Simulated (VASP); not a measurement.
Input of a VASP 6.6.1 run:

Contents of INCAR:

```
PREC = Accurate
ENCUT = 520
EDIFF = 1E-6
ISMEAR = -1
SIGMA = 0.02
LREAL = Auto
LASPH = T
NELM = 120
ALGO = Normal
ISIF = 2
LWAVE = F
LCHARG = F
GGA = PE
IVDW = 12
NBANDS = 69
GGA_COMPAT = F
```

KPOINTS

```
Automatic mesh
0
Gamma
  1 1 1
```

The input POSCAR:

```
NaH20BrO10
1.0
    7.6471670000      0.0000000000      0.0000000000
    0.0000000000      7.6471670000      0.0000000000
    0.0000000000      0.0000000000      7.6471670000
O H Na Br
10 20 1 1
Direct
    0.7190375207      0.7206067293      0.5126212099
    0.1296689349     -0.0000523070      0.7532724210
    0.2070309175      0.4401630042      0.3738247118
    0.5054813109      0.7215613311     -0.0771789082
    0.6948194017      0.1937972585      0.4070657800
    0.1607784948      0.3605518227     -0.1686899214
    0.8898197202      0.5981169236      0.8265021543
    0.3574657125      0.1230521054      0.2670662220
    0.4714294849     -0.0685613378      0.6513784778
    0.9358759917     -0.0253688719      0.4299762252
    0.6236427163      0.6642982950      0.4425691240
    0.7707298664      0.8127061956      0.4413268338
    0.0770089106     -0.0190658841      0.6298803204
    0.1239151702      0.1342065630      0.7424841121
    0.3018372686      0.4846631439      0.4467929104
    0.2312098062      0.3221585196      0.3365821617
    0.5792602672      0.6294880182     -0.0330056869
    0.5787764279      0.8107708384     -0.1397511000
    0.6782511746      0.2207222622      0.5454045923
    0.7423664214      0.3019026523      0.3702416856
    0.0460824250      0.4201948251     -0.1545147373
    0.1817666595      0.3251138624     -0.0496131443
    0.8230629722      0.5063312989      0.8874789840
    0.8181461187      0.6190266278      0.7283481582
    0.4448575531      0.1833227913      0.3374583032
    0.3942375000      0.1294858606      0.1384434262
    0.5463853477     -0.0343395142      0.5573959611
    0.4210055829      0.0466316480      0.6780157933
    0.8304513292      0.0600091511      0.4310354410
    0.9833445510     -0.0029161126      0.3141163257
    0.2410042830      0.7247128250      0.7762613266
    0.6061329640      0.2959919667      0.8631693279
```

Potentials or basis: VASP PAW PBE potentials, release 64 (O, H, Na_pv, Br).

Launch:

```console
$ cat potpaw_PBE.64/O/POTCAR potpaw_PBE.64/H/POTCAR potpaw_PBE.64/Na_pv/POTCAR potpaw_PBE.64/Br/POTCAR > POTCAR
$ mpirun -np 1 vasp_gam > vasp.out
```

(1) Predict the dispersion energy per atom.

(2) Estimate the pressure.

(3) What does it give for the largest force?

(4) Estimate the band gap on the k mesh.

Results:

(1) -0.035 eV.

(2) -0.3 GPa.

(3) 4.072 eV/Å.

(4) 2.91 eV.

Caveat: the k points lie up to 0.82 Å⁻¹ apart; the atoms stand as in a frame of molecular dynamics.

Time and hardware: the PBE+D3(BJ) single point behind this (32 atoms in its input) took 72 s of wall time on one MPI rank of Intel Xeon 8481C. The host was shared, so the time is rough.
